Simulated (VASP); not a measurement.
# HfB (R-3m) in VASP: a series of runs

HfB is run at these levels: PBE; tasks: relaxation of cell and atoms, single point.

Everything below comes from runs of VASP 6.6.1. Logs are shortened: lines on timing, memory, paths and dates and some standing lists are left out, and cuts for length are marked.

## (1) The cell of the first run

The structure is trigonal, space group R-3m (No. 166). The conventional cell has a = 4.760 Å, b = 4.760 Å, c = 4.398 Å, α = 90.00°, β = 90.00°, γ = 120.00°. Hf (site symmetry -3m) has 8 B at 2.20 to 2.84 Å within 2.9 Å. B (site symmetry -3m) has 8 Hf at 2.20 to 2.84 Å within 2.9 Å.

The cell was built from a structure type or drawn by symmetry, and may not be a known phase.

## (2) Relaxation of cell and atoms, PBE

INCAR reads:

```
PREC = Accurate ; ENCUT = 600
EDIFF = 1E-6 ; ISMEAR = 0
SIGMA = 0.1 ; LREAL = F
LASPH = T ; NELM = 100
ALGO = Normal ; ISIF = 3
LWAVE = F ; LCHARG = F
GGA = PE ; IBRION = 2
NSW = 90 ; EDIFFG = -0.04
```

KPOINTS reads:

```
Automatic mesh
0
Gamma
  6 6 6
```

POSCAR reads:

```
HfB
1.0
    2.3802001400      1.3742091900      1.4660514100
   -2.3802001400      1.3742091900      1.4660514100
    0.0000000000     -2.7484183900      1.4660514100
Hf B
1 1
Direct
    0.5000000000      0.5000000000      0.5000000000
    0.0000000000      0.0000000000      0.0000000000
```

Potentials or basis: VASP PAW PBE potentials, release 64 (Hf_pv, B).

Started as:

```console
> cat potpaw_PBE.64/Hf_pv/POTCAR potpaw_PBE.64/B/POTCAR > POTCAR
> mpirun -np 1 vasp_std > vasp.out
```

OUTCAR:

```text
PREC = Accurate
   ENCUT = 600
   EDIFF = 1E-6
   ISMEAR = 0
   LREAL = F
   LASPH = T
   NELM = 100
   ISIF = 3
   GGA = PE
   IBRION = 2
   NSW = 90
   EDIFFG = -0.04

 ion  position               nearest neighbor table
   1  0.500  0.500  0.500-   2 2.20   2 2.20   2 2.84   2 2.84   2 2.84   2 2.84   2 2.84   2 2.84

   2  0.000  0.000  0.000-   1 2.20   1 2.20   1 2.84   1 2.84   1 2.84   1 2.84   1 2.84   1 2.84

  LATTYP: Found a trigonal (rhomboedric) cell.
 ALAT       =     3.1149815956
 COS(alpha) =    -0.1677395201

  Lattice vectors:

 A1 = (   2.3802001400,   1.3742091900,   1.4660514100)
 A2 = (  -2.3802001400,   1.3742091900,   1.4660514100)
 A3 = (   0.0000000000,  -2.7484183900,   1.4660514100)

Analysis of symmetry for initial positions (statically):
=====================================================================
 Subroutine PRICEL returns:
 Original cell was already a primitive cell.

 Routine SETGRP: Setting up the symmetry group for a
 trigonal (rhombohedral) supercell.

 Subroutine GETGRP returns: Found 12 space group operations
 (whereof 12 operations were pure point group operations)
 out of a pool of 12 trial point group operations.

The static configuration has the point symmetry D_3d.

Analysis of symmetry for dynamics (positions and initial velocities):
=====================================================================
 Subroutine PRICEL returns:
 Original cell was already a primitive cell.

 Routine SETGRP: Setting up the symmetry group for a
 trigonal (rhombohedral) supercell.

 Subroutine GETGRP returns: Found 12 space group operations
 (whereof 12 operations were pure point group operations)
 out of a pool of 12 trial point group operations.

The dynamic configuration has the point symmetry D_3d.

 Subroutine INISYM returns: Found 12 space group operations
 (whereof 12 operations are pure point group operations),
 and found     1 'primitive' translations

----------------------------------------------------------------------------------------

                                     Primitive cell

  volume of cell :      28.7718

  direct lattice vectors                    reciprocal lattice vectors
     2.380200140  1.374209190  1.466051410     0.210066369  0.121281874  0.227368107
    -2.380200140  1.374209190  1.466051410    -0.210066369  0.121281874  0.227368107
     0.000000000 -2.748418390  1.466051410     0.000000000 -0.242563749  0.227368106

  length of vectors
     3.114981596  3.114981596  3.114981602     0.332465680  0.332465680  0.332465679

  position of ions in fractional coordinates (direct lattice)
     0.500000000  0.500000000  0.500000000
     0.000000000  0.000000000  0.000000000

  ion indices of the primitive-cell ions
   primitive index   ion index
                 1           1
                 2           2

----------------------------------------------------------------------------------------

 KPOINTS: Automatic mesh

Automatic generation of k-mesh.
 Grid dimensions read from file:
 generate k-points for:    6    6    6

 Generating k-lattice:

  Cartesian coordinates                     Fractional coordinates (reciprocal lattice)
     0.035011061  0.020213646  0.037894684     0.166666667 -0.000000000  0.000000000
    -0.035011061  0.020213646  0.037894684    -0.000000000  0.166666667  0.000000000
     0.000000000 -0.040427291  0.037894684     0.000000000  0.000000000  0.166666667

  Length of vectors
     0.055410947  0.055410947  0.055410947

  Shift w.r.t. Gamma in fractional coordinates (k-lattice)
     0.000000000  0.000000000  0.000000000

 Subroutine IBZKPT returns following result:
 ===========================================

 Found     32 irreducible k-points:

 Following reciprocal coordinates:
            Coordinates               Weight
  0.000000  0.000000  0.000000      1.000000
  0.166667  0.000000  0.000000      6.000000
  0.333333  0.000000 -0.000000      6.000000
  0.500000  0.000000  0.000000      3.000000
  0.166667  0.166667  0.000000      6.000000
  0.333333  0.166667  0.000000     12.000000
[... 16 lines left out ...]
  0.500000  0.500000  0.166667      6.000000
 -0.333333  0.500000  0.166667     12.000000
 [... further k-points ...]
   k-points           NKPTS =     32   k-points in BZ     NKDIM =     32   number of bands    NBANDS=     10
   number of dos      NEDOS =    301   number of ions     NIONS =      2
   total plane-waves  NPLWV =  21952
   dimension x,y,z NGX =    28 NGY =   28 NGZ =   28
   dimension x,y,z NGXF=    56 NGYF=   56 NGZF=   56
   ions per type =               1   1
   NGX,Y,Z   is equivalent  to a cutoff of  14.94, 14.94, 14.94 a.u.
   NGXF,Y,Z  is equivalent  to a cutoff of  29.89, 29.89, 29.89 a.u.
 SYSTEM =  unknown system
   PREC   = accura    normal or accurate (medium, high low for compatibility)
   ISTART =      0    job   : 0-new  1-cont  2-samecut
   ICHARG =      2    charge: 1-file 2-atom 10-const
   ISPIN  =      1    spin polarized calculation?
   LNONCOLLINEAR =      F non collinear calculations
   LSORBIT =      F    spin-orbit coupling
   LASPH  =      T    aspherical Exc in radial PAW
   ENCUT  =  600.0 eV  44.10 Ry    6.64 a.u.   6.22  6.22  6.22*2*pi/ulx,y,z
   NELM   =    100;   NELMIN=  2; NELMDL= -5     # of ELM steps
   EDIFF  = 0.1E-05   stopping-criterion for ELM
   LREAL  =      F    real-space projection
   EDIFFG = -.4E-01   stopping-criterion for IOM
   NSW    =     90    number of steps for IOM
   IBRION =      2    ionic relax: 0-MD 1-quasi-New 2-CG
   NFREE  =      1    steps in history (QN), initial steepest desc. (CG)
   ISIF   =      3    stress and relaxation
   ISYM   =      2    0-nonsym 1-usesym 2-fastsym
   POTIM  = 0.5000    time-step for ionic-motion
   TEBEG  =    0.0;   TEEND  =   0.0 temperature during run
   PSTRESS=    0.0 pullay stress
   NELECT =      13.0000    total number of electrons
   NUPDOWN=      -1.0000    fix difference up-down
   EMIN   =  10.00;   EMAX   =-10.00  energy-range for DOS
   EFERMI =   0.00;   METHOD = LEGACY
   ISMEAR =     0;   SIGMA  =   0.10  broadening in eV -4-tet -1-fermi 0-gaus
   EFERMI_NEDOS =   21; number of points for ismear=-14 and -15
   IALGO  =     38    algorithm
   IMIX   =      4    mixing-type and parameters
     AMIX     =   0.40;   BMIX     =  1.00
     AMIX_MAG =   1.60;   BMIX_MAG =  1.00
  volume/ion in A,a.u.               =      14.39        97.08
  Fermi-wavevector in a.u.,A,eV,Ry     =   1.256224  2.373919 21.471331  1.578098
  Thomas-Fermi vector in A             =   2.389942
   LORBIT       =      0    0 simple, 1 ext, 2 COOP (PROOUT), +10 PAW based schemes
   GGA     = PE    functional components
   LHFCALC =     F    Hartree Fock is set to
   AEXX    =    0.0000 exact exchange contribution
   IVDW    =     0    specifies the selected vdW correction
   LEPSILON=     F    determine dielectric tensor
   LRPA    =     F    only Hartree local field effects (RPA)
 conjugate gradient relaxation of ions
 non-spin polarized calculation
 Gauss-broadening in eV      SIGMA  =   0.10
  energy-cutoff  :      600.00
  volume of cell :       28.77
 maximum number of plane-waves:       972
 NGX is ok and might be reduce to    28
   NGX = 13   NGY = 13   NGZ = 13

--------------------------------------- Ionic step        1  -------------------------------------------

 number of electron      12.9999998 magnetization

 Free energy of the ion-electron system (eV)
  ---------------------------------------------------
  ext. energy  EPLUGINS =         0.00000000
  ---------------------------------------------------
  free energy    TOTEN  =       -15.98169823 eV

  energy without entropy =      -15.97567096  energy(sigma->0) =      -15.97868459

------------------------ aborting loop because EDIFF is reached ----------------------------------------

  FORCE on cell =-STRESS in cart. coord.  units (eV):
  Direction    XX          YY          ZZ          XY          YZ          ZX
  --------------------------------------------------------------------------------------
  -------------------------------------------------------------------------------------
  Total       -2.6390446     -2.6390446      5.0835173      0.0000000     -0.0000000      0.0000000
  in kB     -146.9570850   -146.9570854    283.0793018      0.0000000     -0.0000006      0.0000000
  external PRESSURE =      -3.6116229 kB  Pullay stress =       0.0000000 kB
[... 201 lines left out ...]
  energy  without entropy=      -16.3896694978  energy(sigma->0) =      -16.39489422

--------------------------------------- Ionic step        7  -------------------------------------------

 number of electron      12.9999999 magnetization

 Free energy of the ion-electron system (eV)
  ---------------------------------------------------
  ext. energy  EPLUGINS =         0.00000000
  ---------------------------------------------------
  free energy    TOTEN  =       -16.40124273 eV

  energy without entropy =      -16.39076896  energy(sigma->0) =      -16.39600585

 E-fermi :   5.7800     XC(G=0): -11.9232

 val. band max:        5.7667082072   @ k =   0.3333   0.3333   0.3333
 cond. band min:       5.8386518734   @ k =   0.5000   0.3333   0.0000
 fundamental gap:      0.0719436662
 Fermi energy:         5.7800231493

 k-point     1 :       0.0000    0.0000    0.0000
  band No.  band energies     occupation
      1     -24.1991      2.00000
      2     -24.1746      2.00000
      3     -24.1746      2.00000
      4      -4.7023      2.00000
      5       4.2460      2.00000
      6       4.2460      2.00000
      7       8.4379      0.00000
      8       8.4419      0.00000
      9       8.4419      0.00000
     10      10.2884      0.00000
[... 287 lines left out ...]
 k-point    24 :      -0.3333    0.5000    0.1667
  band No.  band energies     occupation
      1     -24.8206      2.00000
      2     -24.6072      2.00000
      3     -24.2340      2.00000
      4      -0.7488      2.00000
      5       2.0332      2.00000
      6       3.1667      2.00000
      7       6.1228      0.00000
      8       7.6659      0.00000
      9       9.3685      0.00000
     10       9.7145      0.00000

 [... further k-points ...]

------------------------ aborting loop because EDIFF is reached ----------------------------------------

  FORCE on cell =-STRESS in cart. coord.  units (eV):
  Direction    XX          YY          ZZ          XY          YZ          ZX
  --------------------------------------------------------------------------------------
  -------------------------------------------------------------------------------------
  Total        0.0072382      0.0072382      0.0304203      0.0000000     -0.0000000      0.0000000
  in kB        0.4278246      0.4278246      1.7980312      0.0000000     -0.0000000      0.0000000
  external PRESSURE =       0.8845602 kB  Pullay stress =       0.0000000 kB
[... 17 lines left out ...]
  FREE ENERGIE OF THE ION-ELECTRON SYSTEM (eV)
  ---------------------------------------------------
  free  energy   TOTEN  =       -16.4012427336 eV

  energy  without entropy=      -16.3907689611  energy(sigma->0) =      -16.39600585

 reached required accuracy - stopping structural energy minimisation
```

It took 64 s on 1 thread of Intel Xeon 8259CL, shared host; peak memory 0.17 GiB.

What came out:

| Property | Result |
| --- | --- |
| Free energy | -16.4012 eV |
| Relaxed volume | 13.55 Å³/atom |
| Relaxed cell | a = 3.014 Å, b = 3.014 Å, c = 3.014 Å, α = 94.60°, β = 94.60°, γ = 94.60° |
| Space group after relaxing (to 0.1 Å) | R-3m (No. 166) |
| Energy gained by relaxing | 209.8 meV/atom |
| Ionic steps | 7 |
| Pressure after relaxing | 0.1 GPa |
| Band gap on the k mesh | zero (an odd number of electrons rules out a gap without spin polarisation) |

The path:
```csv
step,energy change (eV),largest force (eV/Å),pressure (GPa),volume (Å³)
1,0.0000,0.0000,-0.36,28.77
2,-0.3819,0.0000,-6.80,28.32
3,-0.3908,0.0000,-6.85,28.43
4,-0.3944,0.0000,6.59,26.05
5,-0.4184,0.0000,-0.39,27.16
6,-0.4184,0.0000,-0.27,27.14
7,-0.4195,0.0000,0.09,27.11
```

Final structure:
```
Hf B
1.0
     2.21512    1.27890    1.59475
    -2.21512    1.27890    1.59475
     0.00000   -2.55780    1.59475
Hf B
1 1
Direct
  0.50000 0.50000 0.50000
  0.00000 0.00000 0.00000
```

Levels at points of the mesh, in eV from the Fermi level:
| k point | band 4 | band 5 | band 6 | band 7 | band 8 | band 9 | band 10 |
| --- | --- | --- | --- | --- | --- | --- | --- |
| (0.00, 0.00, 0.00) | -10.48 | -1.53 | -1.53 | 2.66 | 2.66 | 2.66 | 4.51 |
| (0.50, 0.00, 0.00) | -6.35 | -6.11 | -0.96 | -0.74 | 1.23 | 5.57 | 7.36 |
| (0.50, 0.50, 0.00) | -7.10 | -2.24 | -1.30 | -1.26 | 2.77 | 2.80 | 3.87 |
| (0.50, 0.50, 0.50) | -4.68 | -4.68 | -4.28 | -2.79 | 6.60 | 6.60 | 8.03 |

Caveat: spin-orbit coupling is left out, which moves the levels of the heavy elements.

## (3) Single point, PBE

INCAR reads:

```
SYSTEM = HfB
ALGO = Normal
EDIFF = 1E-6
ENCUT = 520
GGA = PE
ISIF = 2
ISMEAR = 0
LASPH = .True.
LCHARG = .False.
LREAL = .False.
LWAVE = .False.
NBANDS = 21
NELM = 80
PREC = Accurate
SIGMA = 0.2
```

KPOINTS reads:

```
k-points
0
Gamma
  8 8 4
  0 0 0
```

POSCAR reads:

```
HfB
1.0
    2.2196517598      1.2815165410      1.5897803516
   -2.2196517598      1.2815165410      1.5897803516
    0.0000000000     -5.1260661640      3.1795607031
Hf B
2 2
Direct
    0.5000000000      0.5000000000      0.2500000000
    0.5000000000      0.5000000000      0.7500000000
    0.0000000000      0.0000000000      0.5000000000
    0.0000000000      0.0000000000      0.0000000000
```

Potentials or basis: VASP PAW PBE potentials, release 64 (Hf_pv, B).

Started as:

```console
> cat potpaw_PBE.64/Hf_pv/POTCAR potpaw_PBE.64/B/POTCAR > POTCAR
> mpirun -np 1 vasp_std > vasp.out
```

OUTCAR:

```text
SYSTEM = HfB
   EDIFF = 1E-6
   ENCUT = 520
   GGA = PE
   ISIF = 2
   ISMEAR = 0
   LASPH = .True.
   LREAL = .False.
   NELM = 80
   PREC = Accurate

 ion  position               nearest neighbor table
   1  0.500  0.500  0.250-   3 2.38   4 2.38   3 2.68   4 2.68   3 2.68   4 2.68   3 2.68   4 2.68
                             2 3.02   2 3.02
   2  0.500  0.500  0.750-   4 2.38   3 2.38   3 2.68   4 2.68   3 2.68   4 2.68   3 2.68   4 2.68
                             1 3.02   1 3.02
[... 821 lines left out ...]
  --------------------------------------------------------------------------------------
  -------------------------------------------------------------------------------------
  Total       -0.2253133     -0.2253580      0.0199035      0.0000000     -0.0000078      0.0000000
  in kB       -6.6522725     -6.6535903      0.5876405      0.0000000     -0.0002307      0.0000000
  external PRESSURE =      -4.2394074 kB  Pullay stress =       0.0000000 kB

 VOLUME and BASIS-vectors are now :
 -----------------------------------------------------------------------------
  energy-cutoff  :      520.00
  volume of cell :       54.27
      direct lattice vectors                 reciprocal lattice vectors
     2.219651760  1.281516541  1.589780352     0.225260561  0.130054245  0.209672571
    -2.219651760  1.281516541  1.589780352    -0.225260561  0.130054245  0.209672571
     0.000000000 -5.126066164  3.179560703     0.000000000 -0.130054245  0.104836285

 POSITION                                       TOTAL-FORCE (eV/Angst)
 -----------------------------------------------------------------------------------
      0.00000      0.00000      2.38467        -0.000000     -0.000000     -0.000000
      0.00000     -2.56303      3.97445        -0.000000     -0.000000      0.000000
      0.00000     -2.56303      1.58978         0.000000      0.000000      0.000000
      0.00000      0.00000      0.00000         0.000000      0.000000      0.000000
 -----------------------------------------------------------------------------------
    total drift:                                0.000000      0.000000     -0.000000

  FREE ENERGIE OF THE ION-ELECTRON SYSTEM (eV)
  ---------------------------------------------------
  free  energy   TOTEN  =       -32.8309860567 eV

  energy  without entropy=      -32.7575209513  energy(sigma->0) =      -32.79425350
```

OSZICAR:

```text
N       E                     dE             d eps       ncg     rms          rms(c)
DAV:   1     0.720999068521E+02    0.72100E+02   -0.14267E+04  3276   0.120E+03
DAV:   2    -0.321165521745E+02   -0.10422E+03   -0.10072E+03  3955   0.274E+02
DAV:   3    -0.359077664580E+02   -0.37912E+01   -0.37216E+01  4360   0.356E+01
DAV:   4    -0.359440847467E+02   -0.36318E-01   -0.36168E-01  3999   0.372E+00
DAV:   5    -0.359445046341E+02   -0.41989E-03   -0.41976E-03  4163   0.357E-01    0.677E+01
DAV:   6    -0.328705915906E+02    0.30739E+01   -0.14119E+01  3648   0.137E+01    0.459E+01
DAV:   7    -0.328331377443E+02    0.37454E-01   -0.59631E-01  4023   0.460E+00    0.856E+00
DAV:   8    -0.328322492291E+02    0.88852E-03   -0.12764E-02  4269   0.586E-01    0.100E+00
DAV:   9    -0.328310235212E+02    0.12257E-02   -0.32344E-03  3982   0.320E-01    0.319E-01
DAV:  10    -0.328309975311E+02    0.25990E-04   -0.37256E-04  4061   0.111E-01    0.136E-01
DAV:  11    -0.328309851947E+02    0.12336E-04   -0.34321E-05  3931   0.367E-02    0.637E-02
DAV:  12    -0.328309860567E+02   -0.86198E-06   -0.15787E-06  3069   0.746E-03
   1 F= -.32830986E+02 E0= -.32794254E+02  d E =-.734651E-01
```

stdout:

```text
POSCAR found type information on POSCAR HfB
 POSCAR found :  2 types and       4 ions
 scaLAPACK will be used
 LDA part: xc-table for (Slater+PW92), standard interpolation
 -----------------------------------------------------------------------------
|                                                                             |
|           W    W    AA    RRRRR   N    N  II  N    N   GGGG   !!!           |
|           W    W   A  A   R    R  NN   N  II  NN   N  G    G  !!!           |
|           W    W  A    A  R    R  N N  N  II  N N  N  G       !!!           |
|           W WW W  AAAAAA  RRRRR   N  N N  II  N  N N  G  GGG   !            |
|           WW  WW  A    A  R   R   N   NN  II  N   NN  G    G                |
|           W    W  A    A  R    R  N    N  II  N    N   GGGG   !!!           |
|                                                                             |
|     Your reciprocal lattice and k-lattice belong to different lattice       |
|     classes:                                                                |
|                                                                             |
|        The reciprocal lattice is base-centered monoclinic,                  |
|        whereas your k-lattice is rhombohedral (trigonal).                   |
|                                                                             |
|     Results are often still useful ...                                      |
|                                                                             |
 -----------------------------------------------------------------------------

 POSCAR, INCAR and KPOINTS ok, starting setup
 FFT: planning ... GRIDC
 FFT: planning ... GRID_SOFT
 FFT: planning ... GRID
 WAVECAR not read
 entering main loop
```

Wall time 93 s (1 thread of Intel Xeon 8259CL, shared host); peak memory 0.22 GiB.

Results:

| Property | Result |
| --- | --- |
| Free energy | -32.8310 eV |
| Pressure | -0.4 GPa |
| Band gap on the k mesh | zero (bands 13 and 14 overlap by 2.01 eV) |

Levels at points of the mesh, in eV from the Fermi level:
```csv
k point,band 10,band 11,band 12,band 13,band 14,band 15,band 16,band 17
"(0.00, 0.00, 0.00)",-1.54,-1.54,-1.00,-0.81,1.26,2.57,2.57,2.58
"(0.50, 0.00, 0.00)",-2.33,-1.35,-1.29,-1.00,-0.81,1.26,2.74,2.78
"(0.50, 0.50, 0.00)",-4.31,-2.89,-2.33,-1.35,-1.29,2.74,2.78,3.76
"(0.00, 0.00, 0.50)",-2.78,-1.19,-1.19,0.42,0.42,1.61,1.61,3.31
"(0.50, 0.00, 0.50)",-4.65,-1.37,-1.37,-0.08,-0.08,1.28,1.28,3.92
"(0.50, 0.50, 0.50)",-3.73,-3.30,-3.30,0.16,0.16,1.38,1.38,4.53
```

Caveat: spin-orbit coupling is left out, which moves the levels of the heavy elements.
